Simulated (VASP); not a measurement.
A run of VASP 6.6.1 is set up as follows.

The input INCAR:

```
SYSTEM = C
ALGO     = Normal         ! electronic algorithm
EDIFF    = 1E-6           ! SCF threshold, eV
ENCUT    = 600            ! plane-wave cutoff, eV
GGA      = PE             ! functional
GGA_COMPAT= .False.      
ISIF     = 2              ! what is computed and relaxed
ISMEAR   = 0              ! smearing method
ISPIN    = 2              ! spin polarisation
LASPH    = .True.         ! aspherical terms in the spheres
LCHARG   = .False.        ! write CHGCAR
LORBIT   = 11             ! projections on sites
LREAL    = .False.        ! projectors in reciprocal space
LWAVE    = .False.        ! write WAVECAR
MAGMOM   = 1              ! initial moments
NBANDS   = 12             ! bands
NELM     = 200            ! most SCF steps
PREC     = Accurate       ! precision mode
SIGMA    = 0.1            ! smearing width, eV
```

KPOINTS

```
k-points
0
Gamma
  10 10 10
  0 0 0
```

Contents of POSCAR:

```
C
1.0
   -1.1893962734      1.1893962734      1.1893962734
    1.1893962734     -1.1893962734      1.1893962734
    1.1893962734      1.1893962734     -1.1893962734
C
1
Direct
    0.0000000000      0.0000000000      0.0000000000
```

Potentials or basis: VASP PAW PBE potentials, release 64 (C).

Run with:

```bash
$ cat potpaw_PBE.64/C/POTCAR > POTCAR
$ mpirun -np 1 vasp_std > vasp.out
```

Problem. Estimate the band gap on the k mesh.

Solution. Zero (filled and empty bands overlap).

Problem. What does it give for the pressure?

Solution. -2.2 GPa.

Problem. Estimate the net moment.

Solution. 0.00 μB per cell.

Caveat: the k points lie up to 0.37 Å⁻¹ apart, too coarse for converged energies and pressures of a metal.

The PBE single point behind this took 7.8 s (wall time) on one MPI rank of Intel Xeon 8481C. The host was shared, so the time is rough.
